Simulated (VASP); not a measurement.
Here is a VASP 6.6.1 calculation.

INCAR

```
SYSTEM = In2As3
  PREC = Accurate
  ENCUT = 500
  EDIFF = 1E-6
  ISMEAR = 0
  SIGMA = 0.1
  LREAL = .FALSE.
  LASPH = .TRUE.
  NELM = 120
  ALGO = Normal
  ISIF = 2
  LWAVE = .FALSE.
  LCHARG = .FALSE.
  GGA = PE
  IVDW = 12
  NBANDS = 28
  GGA_COMPAT = .FALSE.
```

File KPOINTS:

```
Automatic mesh
0
G
  10 10 6
  0 0 0
```

Contents of POSCAR:

```
In2As3
1.0
    3.8506388387      0.0000000000      0.0000000000
    0.0000000000      3.8506388387      0.0000000000
    0.0000000000      0.0000000000      8.4450693002
In As
2 3
Direct
    0.5000000000      0.0000000000      0.3681104386
    0.0000000000      0.5000000000      0.6318895614
    0.0000000000      0.5000000000      0.2094814681
    0.5000000000      0.0000000000      0.7905185319
    0.5000000000      0.5000000000      0.0000000000
```

Potentials or basis: VASP PAW PBE potentials, release 64 (In_d, As).

Command:

```sh
$ cat potpaw_PBE.64/In_d/POTCAR potpaw_PBE.64/As/POTCAR > POTCAR
$ mpirun -np 1 vasp_std > vasp.out
```

Task: Estimate the band gap on the k mesh.

Result: Zero (an odd number of electrons rules out a gap without spin polarisation).

Task: Estimate the dispersion energy per atom.

Result: -0.355 eV.

Task: What does it give for the pressure?

Result: -2.3 GPa.

Forces on the atoms (eV/Å):
```
In   0.000  0.000 -0.006
In   0.000  0.000  0.006
As   0.000  0.000 -0.016
As   0.000  0.000  0.016
As   0.000  0.000  0.000
```

Caveat: spin-orbit coupling is left out, which moves the levels of the heavy elements; an odd number of electrons without spin polarisation forces a metal; a magnetic or distorted state may lie lower.

The PBE+D3(BJ) single point behind this (5 atoms in its input) took 3.2 min (wall time) on one MPI rank of Intel Xeon 8481C. The host was shared, so the time is rough.
